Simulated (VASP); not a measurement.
# CdS (F-43m) in VASP: single point with LDA

Aim: the single point of CdS with LDA.

All numbers are computed with VASP 6.6.1; they aren't measurements. Logs are shortened: lines on timing, memory, paths and dates and some standing lists are left out, and cuts for length are marked.

## 1. The cell of the first run

It takes space group F-43m (No. 216, cubic). Conventional cell: a = 5.757 Å, b = 5.757 Å, c = 5.757 Å, α = 90.00°, β = 90.00°, γ = 90.00°. Cd (site symmetry -43m) has 4 S at 2.49 Å within 3.3 Å. Within 3.3 Å of S (site symmetry -43m) lie 4 Cd at 2.49 Å.

## 2. Single point, LDA

INCAR

```
PREC     = Accurate       # precision mode
ENCUT    = 500            # plane-wave cutoff, eV
EDIFF    = 1E-6           # SCF threshold, eV
ISMEAR   = 0              # smearing method
SIGMA    = 0.02           # smearing width, eV
LREAL    = False          # projectors in reciprocal space
LASPH    = True           # aspherical terms in the spheres
NELM     = 120            # most SCF steps
ALGO     = Normal         # electronic algorithm
ISIF     = 2              # what is computed and relaxed
LWAVE    = False          # write WAVECAR
LCHARG   = False          # write CHGCAR
GGA      = CA             # functional
NBANDS   = 16             # bands
GGA_COMPAT= False
```

KPOINTS

```
Automatic mesh
0
Gamma
  8 8 8
```

POSCAR

```
CdS
1.0
    0.0000000000      2.8782537451      2.8782537451
    2.8782537451      0.0000000000      2.8782537451
    2.8782537451      2.8782537451      0.0000000000
Cd S
1 1
Direct
    0.0000000000      0.0000000000      0.0000000000
    0.2500000000      0.2500000000      0.2500000000
```

Potentials or basis: VASP PAW LDA potentials, release 64 (Cd, S).

Command:

```bash
> cat potpaw_LDA.64/Cd/POTCAR potpaw_LDA.64/S/POTCAR > POTCAR
> mpirun -np 1 vasp_std > vasp.out
```

OUTCAR:

```text
PREC = Accurate
   ENCUT = 500
   EDIFF = 1E-6
   ISMEAR = 0
   LREAL = False
   LASPH = True
   NELM = 120
   ISIF = 2
   GGA = CA

 ion  position               nearest neighbor table
   1  0.000  0.000  0.000-   2 2.49   2 2.49   2 2.49   2 2.49
   2  0.250  0.250  0.250-   1 2.49   1 2.49   1 2.49   1 2.49

  LATTYP: Found a face centered cubic cell.
 ALAT       =     5.7565074902

  Lattice vectors:

 A1 = (   0.0000000000,   2.8782537451,   2.8782537451)
 A2 = (   2.8782537451,   0.0000000000,   2.8782537451)
 A3 = (   2.8782537451,   2.8782537451,   0.0000000000)

Analysis of symmetry for initial positions (statically):
=====================================================================
 Subroutine PRICEL returns:
 Original cell was already a primitive cell.

 Routine SETGRP: Setting up the symmetry group for a
 face centered cubic supercell.

 Subroutine GETGRP returns: Found 24 space group operations
 (whereof 24 operations were pure point group operations)
 out of a pool of 48 trial point group operations.

The static configuration has the point symmetry T_d .

Analysis of symmetry for dynamics (positions and initial velocities):
=====================================================================
 Subroutine PRICEL returns:
 Original cell was already a primitive cell.

 Routine SETGRP: Setting up the symmetry group for a
 face centered cubic supercell.

 Subroutine GETGRP returns: Found 24 space group operations
 (whereof 24 operations were pure point group operations)
 out of a pool of 48 trial point group operations.

The dynamic configuration has the point symmetry T_d .

 Subroutine INISYM returns: Found 24 space group operations
 (whereof 24 operations are pure point group operations),
 and found     1 'primitive' translations

----------------------------------------------------------------------------------------

                                     Primitive cell

  volume of cell :      47.6889

  direct lattice vectors                    reciprocal lattice vectors
     0.000000000  2.878253745  2.878253745    -0.173716442  0.173716442  0.173716442
     2.878253745  0.000000000  2.878253745     0.173716442 -0.173716442  0.173716442
     2.878253745  2.878253745  0.000000000     0.173716442  0.173716442 -0.173716442

  length of vectors
     4.070465482  4.070465482  4.070465482     0.300885704  0.300885704  0.300885704

  position of ions in fractional coordinates (direct lattice)
     0.000000000  0.000000000  0.000000000
     0.250000000  0.250000000  0.250000000

  ion indices of the primitive-cell ions
   primitive index   ion index
                 1           1
                 2           2

----------------------------------------------------------------------------------------

 KPOINTS: Automatic mesh

Automatic generation of k-mesh.
 Grid dimensions read from file:
 generate k-points for:    8    8    8

 Generating k-lattice:

  Cartesian coordinates                     Fractional coordinates (reciprocal lattice)
    -0.021714555  0.021714555  0.021714555     0.125000000  0.000000000  0.000000000
     0.021714555 -0.021714555  0.021714555     0.000000000  0.125000000  0.000000000
     0.021714555  0.021714555 -0.021714555     0.000000000  0.000000000  0.125000000

  Length of vectors
     0.037610713  0.037610713  0.037610713

  Shift w.r.t. Gamma in fractional coordinates (k-lattice)
     0.000000000  0.000000000  0.000000000

 Subroutine IBZKPT returns following result:
 ===========================================

 Found     29 irreducible k-points:

 Following reciprocal coordinates:
            Coordinates               Weight
  0.000000  0.000000  0.000000      1.000000
  0.125000  0.000000  0.000000      8.000000
  0.250000  0.000000  0.000000      8.000000
  0.375000  0.000000  0.000000      8.000000
  0.500000  0.000000  0.000000      4.000000
  0.125000  0.125000  0.000000      6.000000
[... 16 lines left out ...]
  0.500000  0.250000  0.125000     48.000000
 -0.375000  0.250000  0.125000     24.000000
 [... further k-points ...]
   k-points           NKPTS =     29   k-points in BZ     NKDIM =     29   number of bands    NBANDS=     16
   number of dos      NEDOS =    301   number of ions     NIONS =      2
   total plane-waves  NPLWV =  27000
   dimension x,y,z NGX =    30 NGY =   30 NGZ =   30
   dimension x,y,z NGXF=    60 NGYF=   60 NGZF=   60
   ions per type =               1   1
   NGX,Y,Z   is equivalent  to a cutoff of  12.25, 12.25, 12.25 a.u.
   NGXF,Y,Z  is equivalent  to a cutoff of  24.51, 24.51, 24.51 a.u.
 SYSTEM =  unknown system
   PREC   = accura    normal or accurate (medium, high low for compatibility)
   ISTART =      0    job   : 0-new  1-cont  2-samecut
   ICHARG =      2    charge: 1-file 2-atom 10-const
   ISPIN  =      1    spin polarized calculation?
   LNONCOLLINEAR =      F non collinear calculations
   LSORBIT =      F    spin-orbit coupling
   LASPH  =      T    aspherical Exc in radial PAW
   ENCUT  =  500.0 eV  36.75 Ry    6.06 a.u.   7.42  7.42  7.42*2*pi/ulx,y,z
   NELM   =    120;   NELMIN=  2; NELMDL= -5     # of ELM steps
   EDIFF  = 0.1E-05   stopping-criterion for ELM
   LREAL  =      F    real-space projection
   EDIFFG = 0.1E-04   stopping-criterion for IOM
   NSW    =      0    number of steps for IOM
   IBRION =     -1    ionic relax: 0-MD 1-quasi-New 2-CG
   NFREE  =      0    steps in history (QN), initial steepest desc. (CG)
   ISIF   =      2    stress and relaxation
   ISYM   =      2    0-nonsym 1-usesym 2-fastsym
   POTIM  = 0.5000    time-step for ionic-motion
   TEBEG  =    0.0;   TEEND  =   0.0 temperature during run
   PSTRESS=    0.0 pullay stress
   NELECT =      18.0000    total number of electrons
   NUPDOWN=      -1.0000    fix difference up-down
   EMIN   =  10.00;   EMAX   =-10.00  energy-range for DOS
   EFERMI =   0.00;   METHOD = LEGACY
   ISMEAR =     0;   SIGMA  =   0.02  broadening in eV -4-tet -1-fermi 0-gaus
   EFERMI_NEDOS =   21; number of points for ismear=-14 and -15
   IALGO  =     38    algorithm
   IMIX   =      4    mixing-type and parameters
     AMIX     =   0.40;   BMIX     =  1.00
     AMIX_MAG =   1.60;   BMIX_MAG =  1.00
  volume/ion in A,a.u.               =      23.84       160.91
  Fermi-wavevector in a.u.,A,eV,Ry     =   1.183114  2.235761 19.044873  1.399759
  Thomas-Fermi vector in A             =   2.319355
   LORBIT       =      0    0 simple, 1 ext, 2 COOP (PROOUT), +10 PAW based schemes
   GGA     = CA    functional components
   LHFCALC =     F    Hartree Fock is set to
   AEXX    =    0.0000 exact exchange contribution
   IVDW    =     0    specifies the selected vdW correction
   LEPSILON=     F    determine dielectric tensor
   LRPA    =     F    only Hartree local field effects (RPA)
 non-spin polarized calculation
 Gauss-broadening in eV      SIGMA  =   0.02
  energy-cutoff  :      500.00
  volume of cell :       47.69
 maximum number of plane-waves:      1243
 NGX is ok and might be reduce to    30

 number of electron      18.0000008 magnetization

 Free energy of the ion-electron system (eV)
  ---------------------------------------------------
  ext. energy  EPLUGINS =         0.00000000
  ---------------------------------------------------
  free energy    TOTEN  =        -7.40659781 eV

  energy without entropy =       -7.40659781  energy(sigma->0) =       -7.40659781

 E-fermi :   1.5882     XC(G=0):  -9.7671

 val. band max:        1.4834333526   @ k =   0.0000   0.0000   0.0000
 cond. band min:       2.4607632722   @ k =   0.0000   0.0000   0.0000
 fundamental gap:      0.9773299196
 Fermi energy:         1.5881847879

 k-point     1 :       0.0000    0.0000    0.0000
  band No.  band energies     occupation
      1     -11.1274      2.00000
      2      -6.4546      2.00000
      3      -6.4546      2.00000
      4      -6.4546      2.00000
      5      -5.9139      2.00000
      6      -5.9139      2.00000
[... 8 lines left out ...]
     15      12.9868      0.00000
     16      12.9868      0.00000

 k-point     2 :       0.1250    0.0000    0.0000
  band No.  band energies     occupation
      1     -11.0571      2.00000
      2      -6.4294      2.00000
      3      -6.4294      2.00000
      4      -6.4015      2.00000
      5      -5.9154      2.00000
      6      -5.9154      2.00000
[... 8 lines left out ...]
     15      12.3131      0.00000
     16      13.3167      0.00000

 k-point     3 :       0.2500    0.0000    0.0000
  band No.  band energies     occupation
      1     -10.8863      2.00000
      2      -6.3750      2.00000
      3      -6.3750      2.00000
      4      -6.2012      2.00000
      5      -5.9098      2.00000
      6      -5.9098      2.00000
[... 8 lines left out ...]
     15      12.0566      0.00000
     16      12.5932      0.00000

 k-point     4 :       0.3750    0.0000    0.0000
  band No.  band energies     occupation
      1     -10.7153      2.00000
      2      -6.3334      2.00000
      3      -6.3334      2.00000
      4      -5.8869      2.00000
      5      -5.8869      2.00000
      6      -5.8056      2.00000
[... 8 lines left out ...]
     15      12.9520      0.00000
     16      12.9520      0.00000
[... 324 lines left out ...]
 k-point    22 :       0.3750    0.2500    0.1250
  band No.  band energies     occupation
      1     -10.7609      2.00000
      2      -6.3195      2.00000
      3      -6.2889      2.00000
      4      -6.1250      2.00000
      5      -5.9117      2.00000
      6      -5.8488      2.00000
[... 8 lines left out ...]
     15      13.4943      0.00000
     16      15.2911      0.00000

 k-point    23 :       0.5000    0.2500    0.1250
  band No.  band energies     occupation
      1     -10.6267      2.00000
      2      -6.2798      2.00000
      3      -6.2488      2.00000
      4      -5.9981      2.00000
      5      -5.8771      2.00000
      6      -5.6050      2.00000
[... 8 lines left out ...]
     15      14.2944      0.00000
     16      14.5929      0.00000

 k-point    24 :      -0.3750    0.2500    0.1250
  band No.  band energies     occupation
      1     -10.5721      2.00000
      2      -6.2754      2.00000
      3      -6.2292      2.00000
      4      -5.9483      2.00000
      5      -5.8847      2.00000
      6      -5.3613      2.00000
[... 8 lines left out ...]
     15      13.7124      0.00000
     16      14.6918      0.00000

 [... further k-points ...]

------------------------ aborting loop because EDIFF is reached ----------------------------------------

  FORCE on cell =-STRESS in cart. coord.  units (eV):
  Direction    XX          YY          ZZ          XY          YZ          ZX
  --------------------------------------------------------------------------------------
  -------------------------------------------------------------------------------------
  Total        0.1638166      0.1638166      0.1638166      0.0000000      0.0000000     -0.0000000
  in kB        5.5036556      5.5036556      5.5036556      0.0000000      0.0000000     -0.0000000
  external PRESSURE =       5.5036556 kB  Pullay stress =       0.0000000 kB

 VOLUME and BASIS-vectors are now :
 -----------------------------------------------------------------------------
  energy-cutoff  :      500.00
  volume of cell :       47.69
      direct lattice vectors                 reciprocal lattice vectors
     0.000000000  2.878253745  2.878253745    -0.173716442  0.173716442  0.173716442
     2.878253745  0.000000000  2.878253745     0.173716442 -0.173716442  0.173716442
     2.878253745  2.878253745  0.000000000     0.173716442  0.173716442 -0.173716442

 POSITION                                       TOTAL-FORCE (eV/Angst)
 -----------------------------------------------------------------------------------
      0.00000      0.00000      0.00000        -0.000000      0.000000     -0.000000
      1.43913      1.43913      1.43913         0.000000     -0.000000      0.000000
 -----------------------------------------------------------------------------------
    total drift:                               -0.000000     -0.000000     -0.000000

  FREE ENERGIE OF THE ION-ELECTRON SYSTEM (eV)
  ---------------------------------------------------
  free  energy   TOTEN  =        -7.4065978082 eV

  energy  without entropy=       -7.4065978082  energy(sigma->0) =       -7.40659781
```

It took 34 s on 1 thread of Intel Xeon 8481C, shared host; peak memory 0.16 GiB.

What came out:

* Free energy: -7.4066 eV
* Pressure: 0.6 GPa
* Band gap on the k mesh: 0.98 eV

Levels at points of the mesh, in eV from the valence-band top:
```tsv
k point	band 5	band 6	band 7	band 8	band 9	band 10	band 11	band 12	band 13	band 14
(0.00, 0.00, 0.00)	-7.40	-7.40	0.00	0.00	0.00	0.98	6.35	6.35	6.35	11.30
(0.50, 0.00, 0.00)	-7.35	-6.98	-4.77	-0.83	-0.83	2.84	6.84	6.84	7.34	10.89
(0.50, 0.50, 0.00)	-7.30	-6.91	-4.23	-2.07	-2.07	3.24	4.21	9.13	10.78	10.78
```
